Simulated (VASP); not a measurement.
Runs of VASP 6.6.1 on TaN. The structure is that of space group P6_3mc (No. 186), or close to it. The cells are those of the table. 

```csv
cell,gap on the mesh (eV),pressure (GPa),largest force (eV/Å)
"a = 3.034, b = 3.034, c = 6.560 Å, angles 90.0, 90.0, 120.0°, 4 atoms",none,-1.8,1.45
"a = 3.388, b = 3.388, c = 5.187 Å, angles 90.0, 90.0, 120.0°, 4 atoms",none,39.3,10.33
"a = 3.270, b = 3.270, c = 5.645 Å, angles 90.0, 90.0, 120.0°, 4 atoms",none,(b),3.40
"a = 2.916, b = 2.916, c = 7.018 Å, angles 90.0, 90.0, 120.0°, 4 atoms",0.11,(a),1.84
```

Alike in all rows: task single point; level PBE; potentials or basis VASP PAW PBE potentials, release 64 (Ta_pv, N); no spin polarisation; k mesh 15 × 15 × 8; cutoff (eV) 520; smearing gaussian 0.15 eV.

Q: Fill in the values left out.

A: (a) 3.1; (b) 13.1.

Caveats: spin-orbit coupling is left out, which moves the levels of the heavy elements; forces of over 1 eV/Å act on the atoms, so gaps and moduli don't describe the material at rest; the stress differs along the axes, from -28 to 11 GPa (at least some runs); the stress differs along the axes, from -4 to 127 GPa (at least some runs); the stress differs along the axes, from -5 to 50 GPa (at least some runs); the stress differs along the axes, from -42 to 26 GPa (at least some runs).

A k mesh can miss the band edges, and the runs leave out spin-orbit coupling on Ta.

A gap of «none» marks levels without a gap at the run's occupations.

Time and hardware: 4 timed runs behind this (PBE single point; inputs of 4 atoms) needed 43 to 96 s of wall time each, on one MPI rank of Intel Xeon 6975P-C (Granite Rapids). Launch command: `mpirun -np 1 vasp_std > vasp.out`. The hosts were shared with other jobs.
